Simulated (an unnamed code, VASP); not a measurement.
**One calculation of SiC, two programs**

```
Si C
1.0
     1.53760   -2.66320    0.00000
     0.00000    0.00000   -5.04817
     9.37934    5.06007    0.00000
Si C
8 8
Direct
  0.41667 0.99540 0.83333
  0.99167 0.99540 0.08333
  0.46667 0.99540 0.33333
  0.94167 0.99540 0.58333
  0.90833 0.49540 0.91667
  0.48333 0.49540 0.16667
  0.95833 0.49540 0.41667
  0.43333 0.49540 0.66667
  0.41667 0.61960 0.83333
  0.99167 0.61960 0.08333
  0.46667 0.61960 0.33333
  0.94167 0.61960 0.58333
  0.90833 0.11960 0.91667
  0.48333 0.11960 0.16667
  0.95833 0.11960 0.41667
  0.43333 0.11960 0.66667
```

Alike in both runs: task single point; functional r2SCAN; k mesh 7 × 5 × 2; occupations gaussian, width 0.05 eV; no spin polarisation.

|  | VASP | unnamed code |
| --- | --- | --- |
| version | VASP 6.6.1 | unnamed code |
| potentials or method | VASP PAW PBE potentials, release 64 (Si, C) | scalar-relativistic, plane waves, PAW |
| plane-wave cutoff (eV) | 520 | 500 |
| valence electrons in the cell | 64 | 64 |

The unnamed code gave:

| Quantity | Value |
| --- | --- |
| gap on the k mesh at the Fermi level (eV) | 2.53 |
| least direct gap on the mesh (eV) | 3.05 |
| pressure (GPa) | -0.2 |
| traceless stress, the component that is largest in VASP (GPa) | 4.40 |
| rms of the force components (eV/Å) | 0.253 |

Q: Which values does VASP return?

A: gap on the k mesh at the Fermi level (eV): 2.54; least direct gap on the mesh (eV): 3.06; pressure (GPa): -0.4; traceless stress, the component that is largest in VASP (GPa): 4.43; rms of the force components (eV/Å): 0.253.

VASP's potentials were made for PBE, not for r2SCAN. Atom by atom the forces differ by 0.002 eV/Å (rms over components). With one functional, cell and mesh, what is left measures potentials, basis and numerics.

Run times:

|  | VASP | unnamed code |
| --- | --- | --- |
| wall time | not given | 17 s |
| run on | 1 core | 2 threads |
| processor | Intel Xeon 8259CL | Arm Neoverse V2 |
| launch command | `mpirun -np 1 vasp_std > vasp.out` | `dft run input.yaml --threads 2 --pin off --max-ram 5120MiB --backend cpu --events-out ev --progress --plain --runs-dir out` |

Each time is that of a single run on a host shared with other jobs, which can slow it. A run may also have computed things that aren't shown. The unnamed code was a development build.
